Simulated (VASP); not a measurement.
# Ir (Fm-3m) in VASP: further runs

The runs below take Ir through single point, with PBEsol.

Everything below comes from runs of VASP 6.6.1. Logs are shortened: lines on timing, memory, paths and dates and some standing lists are left out, and cuts for length are marked.

## Step 1: The cell of the first run

The structure is cubic, space group Fm-3m (No. 225). Conventional cell: a = 3.830 Å, b = 3.830 Å, c = 3.830 Å, α = 90.00°, β = 90.00°, γ = 90.00°. Within 3.6 Å of Ir (site symmetry m-3m) lie 12 Ir at 2.71 Å.

## Step 2: Single point, PBEsol (14.05 Å³/atom)

The input, INCAR:

```
SYSTEM = Ir
PREC = Accurate
ENCUT = 500
EDIFF = 1E-6
ISMEAR = 0
SIGMA = 0.05
LREAL = .False.
LASPH = .True.
NELM = 120
ALGO = Normal
ISIF = 2
LWAVE = .False.
LCHARG = .True.
GGA = PS
LELF = .True.
LVHAR = .True.
NBANDS = 10
GGA_COMPAT = .False.
```

The input, KPOINTS:

```
regular mesh
0
Gamma
  18 18 18
  0 0 0
```

The input, POSCAR:

```
Ir
1.0
    0.0000000000      1.9150044939      1.9150044939
    1.9150044939      0.0000000000      1.9150044939
    1.9150044939      1.9150044939      0.0000000000
Ir
1
Direct
    0.0000000000      0.0000000000      0.0000000000
```

Potentials or basis: VASP PAW PBE potentials, release 64 (Ir).

On the command line:

```bash
> cat potpaw_PBE.64/Ir/POTCAR > POTCAR
> mpirun -np 1 vasp_std > vasp.out
```

OUTCAR:

```text
SYSTEM = Ir
   PREC = Accurate
   ENCUT = 500
   EDIFF = 1E-6
   ISMEAR = 0
   LREAL = .False.
   LASPH = .True.
   NELM = 120
   ISIF = 2
   GGA = PS

 ion  position               nearest neighbor table
   1  0.000  0.000  0.000-

  LATTYP: Found a face centered cubic cell.
 ALAT       =     3.8300089878

  Lattice vectors:

 A1 = (   0.0000000000,   1.9150044939,   1.9150044939)
 A2 = (   1.9150044939,   0.0000000000,   1.9150044939)
 A3 = (   1.9150044939,   1.9150044939,   0.0000000000)

Analysis of symmetry for initial positions (statically):
=====================================================================
 Subroutine PRICEL returns:
 Original cell was already a primitive cell.

 Routine SETGRP: Setting up the symmetry group for a
 face centered cubic supercell.

 Subroutine GETGRP returns: Found 48 space group operations
 (whereof 48 operations were pure point group operations)
 out of a pool of 48 trial point group operations.

The static configuration has the point symmetry O_h .

Analysis of symmetry for dynamics (positions and initial velocities):
=====================================================================
 Subroutine PRICEL returns:
 Original cell was already a primitive cell.

 Routine SETGRP: Setting up the symmetry group for a
 face centered cubic supercell.

 Subroutine GETGRP returns: Found 48 space group operations
 (whereof 48 operations were pure point group operations)
 out of a pool of 48 trial point group operations.

The dynamic configuration has the point symmetry O_h .

 Subroutine INISYM returns: Found 48 space group operations
 (whereof 48 operations are pure point group operations),
 and found     1 'primitive' translations

----------------------------------------------------------------------------------------

                                     Primitive cell

  volume of cell :      14.0456

  direct lattice vectors                    reciprocal lattice vectors
     0.000000000  1.915004494  1.915004494    -0.261095993  0.261095993  0.261095993
     1.915004494  0.000000000  1.915004494     0.261095993 -0.261095993  0.261095993
     1.915004494  1.915004494  0.000000000     0.261095993  0.261095993 -0.261095993

  length of vectors
     2.708225327  2.708225327  2.708225327     0.452231526  0.452231526  0.452231526

  position of ions in fractional coordinates (direct lattice)
     0.000000000  0.000000000  0.000000000

  ion indices of the primitive-cell ions
   primitive index   ion index
                 1           1

----------------------------------------------------------------------------------------

 KPOINTS: regular mesh

Automatic generation of k-mesh.
 Grid dimensions read from file:
 generate k-points for:   18   18   18

 Generating k-lattice:

  Cartesian coordinates                     Fractional coordinates (reciprocal lattice)
    -0.014505333  0.014505333  0.014505333     0.055555556  0.000000000  0.000000000
     0.014505333 -0.014505333  0.014505333     0.000000000  0.055555556  0.000000000
     0.014505333  0.014505333 -0.014505333     0.000000000  0.000000000  0.055555556

  Length of vectors
     0.025123974  0.025123974  0.025123974

  Shift w.r.t. Gamma in fractional coordinates (k-lattice)
     0.000000000  0.000000000  0.000000000

 Subroutine IBZKPT returns following result:
 ===========================================

 Found    195 irreducible k-points:

 Following reciprocal coordinates:
            Coordinates               Weight
  0.000000  0.000000  0.000000      1.000000
  0.055556  0.000000  0.000000      8.000000
  0.111111  0.000000  0.000000      8.000000
  0.166667  0.000000  0.000000      8.000000
  0.222222  0.000000  0.000000      8.000000
  0.277778  0.000000  0.000000      8.000000
[... 16 lines left out ...]
 -0.277778  0.055556  0.000000     24.000000
 -0.222222  0.055556  0.000000     24.000000
 [... further k-points ...]
   k-points           NKPTS =    195   k-points in BZ     NKDIM =    195   number of bands    NBANDS=     10
   number of dos      NEDOS =    301   number of ions     NIONS =      1
   total plane-waves  NPLWV =   8000
   dimension x,y,z NGX =    20 NGY =   20 NGZ =   20
   dimension x,y,z NGXF=    40 NGYF=   40 NGZF=   40
   ions per type =               1
   NGX,Y,Z   is equivalent  to a cutoff of  12.28, 12.28, 12.28 a.u.
   NGXF,Y,Z  is equivalent  to a cutoff of  24.55, 24.55, 24.55 a.u.
 SYSTEM =  Ir
   PREC   = accura    normal or accurate (medium, high low for compatibility)
   ISTART =      0    job   : 0-new  1-cont  2-samecut
   ICHARG =      2    charge: 1-file 2-atom 10-const
   ISPIN  =      1    spin polarized calculation?
   LNONCOLLINEAR =      F non collinear calculations
   LSORBIT =      F    spin-orbit coupling
   LASPH  =      T    aspherical Exc in radial PAW
   ENCUT  =  500.0 eV  36.75 Ry    6.06 a.u.   4.94  4.94  4.94*2*pi/ulx,y,z
   NELM   =    120;   NELMIN=  2; NELMDL= -5     # of ELM steps
   EDIFF  = 0.1E-05   stopping-criterion for ELM
   LREAL  =      F    real-space projection
   EDIFFG = 0.1E-04   stopping-criterion for IOM
   NSW    =      0    number of steps for IOM
   IBRION =     -1    ionic relax: 0-MD 1-quasi-New 2-CG
   NFREE  =      0    steps in history (QN), initial steepest desc. (CG)
   ISIF   =      2    stress and relaxation
   ISYM   =      2    0-nonsym 1-usesym 2-fastsym
   POTIM  = 0.5000    time-step for ionic-motion
   TEBEG  =    0.0;   TEEND  =   0.0 temperature during run
   PSTRESS=    0.0 pullay stress
   NELECT =       9.0000    total number of electrons
   NUPDOWN=      -1.0000    fix difference up-down
   EMIN   =  10.00;   EMAX   =-10.00  energy-range for DOS
   EFERMI =   0.00;   METHOD = LEGACY
   ISMEAR =     0;   SIGMA  =   0.05  broadening in eV -4-tet -1-fermi 0-gaus
   EFERMI_NEDOS =   21; number of points for ismear=-14 and -15
   IALGO  =     38    algorithm
   IMIX   =      4    mixing-type and parameters
     AMIX     =   0.40;   BMIX     =  1.00
     AMIX_MAG =   1.60;   BMIX_MAG =  1.00
  volume/ion in A,a.u.               =      14.05        94.78
  Fermi-wavevector in a.u.,A,eV,Ry     =   1.411375  2.667113 27.102540  1.991980
  Thomas-Fermi vector in A             =   2.533233
   LORBIT       =      0    0 simple, 1 ext, 2 COOP (PROOUT), +10 PAW based schemes
   GGA     = PS    functional components
   LHFCALC =     F    Hartree Fock is set to
   AEXX    =    0.0000 exact exchange contribution
   IVDW    =     0    specifies the selected vdW correction
   LEPSILON=     F    determine dielectric tensor
   LRPA    =     F    only Hartree local field effects (RPA)
 non-spin polarized calculation
 Gauss-broadening in eV      SIGMA  =   0.05
  energy-cutoff  :      500.00
  volume of cell :       14.05
 maximum number of plane-waves:       368
   NGX =  9   NGY =  9   NGZ =  9

 number of electron       9.0000000 magnetization

 Free energy of the ion-electron system (eV)
  ---------------------------------------------------
  ext. energy  EPLUGINS =         0.00000000
  ---------------------------------------------------
  free energy    TOTEN  =        -9.82129947 eV

  energy without entropy =       -9.81994795  energy(sigma->0) =       -9.82062371

 E-fermi :  10.4105     XC(G=0): -14.1440

 val. band max:       10.4021761136   @ k =   0.5000   0.2222   0.1111
 cond. band min:      10.4190428917   @ k =   0.3333   0.1111   0.0556
 fundamental gap:      0.0168667780
 Fermi energy:        10.4105472957

 k-point     1 :       0.0000    0.0000    0.0000
  band No.  band energies     occupation
      1      -0.8972      2.00000
      2       6.4252      2.00000
      3       6.4252      2.00000
      4       6.4252      2.00000
      5       9.1726      2.00000
      6       9.1726      2.00000
      7      24.6758      0.00000
      8      30.2932      0.00000
      9      30.2932      0.00000
     10      30.2932      0.00000

 k-point     2 :       0.0556    0.0000    0.0000
  band No.  band energies     occupation
      1      -0.7585      2.00000
      2       6.3499      2.00000
      3       6.4861      2.00000
      4       6.4861      2.00000
      5       9.1326      2.00000
      6       9.1326      2.00000
      7      24.9177      0.00000
      8      29.5398      0.00000
      9      30.5225      0.00000
     10      30.5225      0.00000

 k-point     3 :       0.1111    0.0000    0.0000
  band No.  band energies     occupation
      1      -0.3565      2.00000
      2       6.1565      2.00000
      3       6.6456      2.00000
      4       6.6456      2.00000
      5       9.0450      2.00000
      6       9.0450      2.00000
      7      25.5820      0.00000
      8      28.0743      0.00000
      9      31.1891      0.00000
     10      31.1891      0.00000

 k-point     4 :       0.1667    0.0000    0.0000
  band No.  band energies     occupation
      1       0.2594      2.00000
      2       5.9373      2.00000
      3       6.8252      2.00000
      4       6.8252      2.00000
      5       9.0101      2.00000
      6       9.0101      2.00000
      7      26.2667      0.00000
      8      26.7248      0.00000
      9      32.2299      0.00000
     10      32.2299      0.00000
[... 222 lines left out ...]
 k-point    22 :      -0.3333    0.0556    0.0000
  band No.  band energies     occupation
      1       2.2013      2.00000
      2       6.5238      2.00000
      3       6.6671      2.00000
      4       6.9296      2.00000
      5       9.9944      2.00000
      6      10.9098      0.00000
      7      21.1212      0.00000
      8      25.7090      0.00000
      9      31.1573      0.00000
     10      33.2390      0.00000

 k-point    23 :      -0.2778    0.0556    0.0000
  band No.  band energies     occupation
      1       1.9134      2.00000
      2       6.0900      2.00000
      3       6.7411      2.00000
      4       6.8512      2.00000
      5       9.3613      2.00000
      6      10.2920      1.99920
      7      22.9169      0.00000
      8      26.7296      0.00000
      9      32.2159      0.00000
     10      34.2153      0.00000

 k-point    24 :      -0.2222    0.0556    0.0000
  band No.  band energies     occupation
      1       1.3360      2.00000
      2       5.7451      2.00000
      3       6.8903      2.00000
      4       6.9841      2.00000
      5       8.8712      2.00000
      6       9.7453      2.00000
      7      24.5338      0.00000
      8      27.3654      0.00000
      9      32.4866      0.00000
     10      33.7103      0.00000

 [... further k-points ...]
[... 5 lines left out ...]
  --------------------------------------------------------------------------------------
  -------------------------------------------------------------------------------------
  Total        0.0877584      0.0877584      0.0877584      0.0000000      0.0000000      0.0000000
  in kB       10.0105914     10.0105914     10.0105914      0.0000000      0.0000000      0.0000000
  external PRESSURE =      10.0105914 kB  Pullay stress =       0.0000000 kB

 VOLUME and BASIS-vectors are now :
 -----------------------------------------------------------------------------
  energy-cutoff  :      500.00
  volume of cell :       14.05
      direct lattice vectors                 reciprocal lattice vectors
     0.000000000  1.915004494  1.915004494    -0.261095993  0.261095993  0.261095993
     1.915004494  0.000000000  1.915004494     0.261095993 -0.261095993  0.261095993
     1.915004494  1.915004494  0.000000000     0.261095993  0.261095993 -0.261095993

 POSITION                                       TOTAL-FORCE (eV/Angst)
 -----------------------------------------------------------------------------------
      0.00000      0.00000      0.00000         0.000000     -0.000000     -0.000000
 -----------------------------------------------------------------------------------
    total drift:                                0.000000      0.000000      0.000000

  FREE ENERGIE OF THE ION-ELECTRON SYSTEM (eV)
  ---------------------------------------------------
  free  energy   TOTEN  =        -9.8212994694 eV

  energy  without entropy=       -9.8199479493  energy(sigma->0) =       -9.82062371
```

Run time: 22 s. Hardware: 1 thread of Intel Xeon 8481C, shared host; peak memory 0.15 GiB.

Results:

* Free energy: -9.8213 eV
* Pressure: 1.0 GPa
* Band gap on the k mesh: zero (an odd number of electrons rules out a gap without spin polarisation)

Caveat: the PAW data sets were made with another functional, which shifts forces and pressure a little; spin-orbit coupling is left out, which moves the levels of the heavy elements.

## Step 3: Single point, PBEsol

This run uses another cell than the first one, of 14.16 Å³/atom.

The input, INCAR:

```
SYSTEM = Ir
PREC = Accurate ; ENCUT = 500
EDIFF = 1E-6 ; ISMEAR = 0
SIGMA = 0.05 ; LREAL = .FALSE.
LASPH = .TRUE. ; NELM = 120
ALGO = Normal ; ISIF = 2
LWAVE = .FALSE. ; LCHARG = .FALSE.
GGA = PS ; NBANDS = 10
GGA_COMPAT = .FALSE.
```

The input, KPOINTS:

```
regular mesh
0
G
  18 18 18
  0 0 0
```

The input, POSCAR:

```
Ir
1.0
    0.0000000000      1.9200000000      1.9200000000
    1.9200000000      0.0000000000      1.9200000000
    1.9200000000      1.9200000000      0.0000000000
Ir
1
Direct
    0.0000000000      0.0000000000      0.0000000000
```

Potentials or basis: VASP PAW PBE potentials, release 64 (Ir).

On the command line:

```bash
> cat potpaw_PBE.64/Ir/POTCAR > POTCAR
> mpirun -np 1 vasp_std > vasp.out
```

It took 18 s on 1 thread of Intel Xeon 8481C, shared host; peak memory 0.15 GiB.

The run converged. Its results:

* Free energy: -9.8210 eV
* Pressure: -2.0 GPa
* Band gap on the k mesh: zero (an odd number of electrons rules out a gap without spin polarisation)

Levels at points of the mesh, in eV from the Fermi level:
```
           k point  band 1  band 2  band 3  band 4  band 5  band 6  band 7  band 8
(0.00, 0.00, 0.00)  -11.22   -3.94   -3.94   -3.94   -1.22   -1.22   14.28   19.85
(0.50, 0.00, 0.00)   -8.17   -4.03   -4.03   -0.86    0.87    0.87    7.18   13.81
(0.50, 0.50, 0.00)   -7.97   -7.40    0.85    1.44    1.44    1.61   10.42   11.62
```

Caveat: the PAW data sets were made with another functional, which shifts forces and pressure a little; spin-orbit coupling is left out, which moves the levels of the heavy elements.

[end of part 1 of 2]
